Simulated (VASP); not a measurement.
The system is SnO2.

```
Sn O
1.0
     4.76057    0.00000    0.00000
     0.00000    4.76057    0.00000
     0.00000    0.00000    3.10408
Sn O
2 4
Direct
  0.00000 0.00000 0.00000
  0.50000 0.50000 0.50000
  0.30437 0.30437 0.00000
  0.19563 0.80437 0.50000
  0.80437 0.19563 0.50000
  0.69563 0.69563 0.00000
```

This cell differs from its parent crystal: uniaxial z strain -3.0%.

Base run:

| Quantity | Value |
| --- | --- |
| Program | VASP 6.6.1 |
| Functional | PBE |
| Potentials or basis | VASP PAW PBE potentials, release 64 (Sn_d, O) |
| Cutoff | 520 eV |
| k mesh | 6 × 6 × 8 |
| Occupations | fermi-dirac, width 0.02 eV |
| Spin | no spin polarisation |

Its results: band gap on the k mesh 1.50 eV; pressure 16.6 GPa; largest force 0.082 eV/Å.

Q: The run is repeated on the same cell with these changes: functional from PBE to r2SCAN; occupations from fermi-dirac, width 0.02 eV to gaussian, width 0.01 eV. What comes out?

A: Band gap on the k mesh 2.22 eV; pressure 9.4 GPa; largest force 0.044 eV/Å.

Caveats: the structure was generated, so it needn't be the stable form of SnO2; spin-orbit coupling is left out, which moves the levels of the heavy elements; the stress differs along the axes, from 13 to 24 GPa (at least some runs); the stress differs along the axes, from 6 to 16 GPa (at least some runs); the PAW data sets were made with another functional, which shifts forces and pressure a little (at least some runs).

Wall-clock times with 6 atoms in the input: PBE single point, 38 s; r2SCAN single point, 2.5 min. They ran on one MPI rank of Intel Xeon 6975P-C (Granite Rapids). Launch command: `mpirun -np 1 vasp_std > vasp.out`. Each time covers all that its run computed. The hosts were shared with other jobs.
